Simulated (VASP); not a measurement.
Input of a VASP 6.6.1 run:

INCAR

```
ALGO = Normal
EDIFF = 1E-7
EDIFFG = -0.002
ENCUT = 600
GGA = CA
GGA_COMPAT = F
IBRION = 2
ISIF = 3
ISMEAR = 0
LASPH = T
LCHARG = F
LREAL = F
LWAVE = F
NELM = 120
NELMIN = 4
NSW = 100
PREC = Accurate
SIGMA = 0.02
```

KPOINTS

```
k-points
0
Gamma
  16 16 16
```

Contents of POSCAR:

```
C
1.0
    0.0000000000      1.7660493903      1.7660493903
    1.7660493903      0.0000000000      1.7660493903
    1.7660493903      1.7660493903      0.0000000000
C
2
Direct
    0.5000000000      0.5000000000      0.5000000000
    0.7500000000      0.7500000000      0.7500000000
```

Potentials or basis: VASP PAW LDA potentials, release 64 (C).

The run is started by

```sh
$ cat potpaw_LDA.64/C/POTCAR > POTCAR
$ mpirun -np 1 vasp_std > vasp.out
```

Q: Predict the space group after relaxing (to 0.1 Å).

A: Fd-3m (No. 227).

Q: What does it give for the relaxed volume?

A: 5.52 Å³/atom.

Q: Predict the band gap on the k mesh.

A: 4.17 eV (least direct gap 5.62 eV).

Final structure:
```
C
1.0
     0.00000    1.76692    1.76692
     1.76692    0.00000    1.76692
     1.76692    1.76692    0.00000
C
2
Direct
  0.50000 0.50000 0.50000
  0.75000 0.75000 0.75000
```

A k mesh can miss the band edges.

A run of the LDA cell relaxation behind this (2 atoms in its input) needed 18 s on one MPI rank of Intel Xeon 8481C. The host was shared with other jobs.
